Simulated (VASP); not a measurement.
Write the native input for VASP 6.6.1 that does the following.

* Task: single point
* Functional: PBE
* Potentials or basis: VASP PAW PBE potentials, release 64 (Ta_pv, Al, O)
* Cutoff: 600 eV
* k mesh: 3 × 3 × 3
* Occupations: gaussian, width 0.15 eV
* Spin: no spin polarisation
* Dipole correction: no
* Further INCAR settings: ALGO = Normal; EDIFF = 1e-06; NBANDS = 34

The structure of TaAl2O5 lies in POSCAR:

```
TaAl2O5
1.0
    5.0824829494      0.0000000000      0.0000000000
    0.0000000000      5.0824829494      0.0000000000
    0.0000000000      0.0000000000      4.4105667826
Ta Al O
1 2 5
Direct
    0.0000000000      0.0000000000      0.0000000000
    0.5000000000      0.5000000000      0.2446489724
    0.5000000000      0.5000000000      0.7553510276
    0.2758991132      0.2758991132      0.0000000000
    0.7241008868      0.7241008868      0.0000000000
    0.7241008868      0.2758991132      0.0000000000
    0.2758991132      0.7241008868      0.0000000000
    0.0000000000      0.0000000000      0.5000000000
```

The cell was generated, and may not be a known phase.

One way to write it, as run:

INCAR

```
SYSTEM = TaAl2O5
ALGO     = Normal         ! electronic algorithm
EDIFF    = 1E-6           ! SCF threshold, eV
ENCUT    = 600            ! plane-wave cutoff, eV
GGA      = PE             ! functional
GGA_COMPAT= .False.      
ISIF     = 2              ! what is computed and relaxed
ISMEAR   = 0              ! smearing method
LASPH    = .True.         ! aspherical terms in the spheres
LCHARG   = .False.        ! write CHGCAR
LREAL    = .False.        ! projectors in reciprocal space
LWAVE    = .False.        ! write WAVECAR
NBANDS   = 34             ! bands
NELM     = 120            ! most SCF steps
PREC     = Accurate       ! precision mode
SIGMA    = 0.15           ! smearing width, eV
```

KPOINTS

```
k-points
0
Gamma
  3 3 3
  0 0 0
```

Potentials or basis: VASP PAW PBE potentials, release 64 (Ta_pv, Al, O).

The run is started by

```sh
$ cat potpaw_PBE.64/Ta_pv/POTCAR potpaw_PBE.64/Al/POTCAR potpaw_PBE.64/O/POTCAR > POTCAR
$ mpirun -np 1 vasp_std > vasp.out
```

Results of the run:

```json
{
  "Pressure": "0.2 GPa",
  "Largest force": "0.032 eV/Å",
  "Band gap on the k mesh": "zero (an odd number of electrons rules out a gap without spin polarisation)"
}
```

Caveat: the k points lie up to 0.47 Å⁻¹ apart, too coarse for converged energies and pressures of a metal; spin-orbit coupling is left out, which moves the levels of the heavy elements; an odd number of electrons without spin polarisation forces a metal; a magnetic or distorted state may lie lower.

Wall time 40 s on 1 thread of Intel(R) Xeon(R) Processor (Emerald Rapids), with other jobs on the host, peak memory 0.25 GiB.
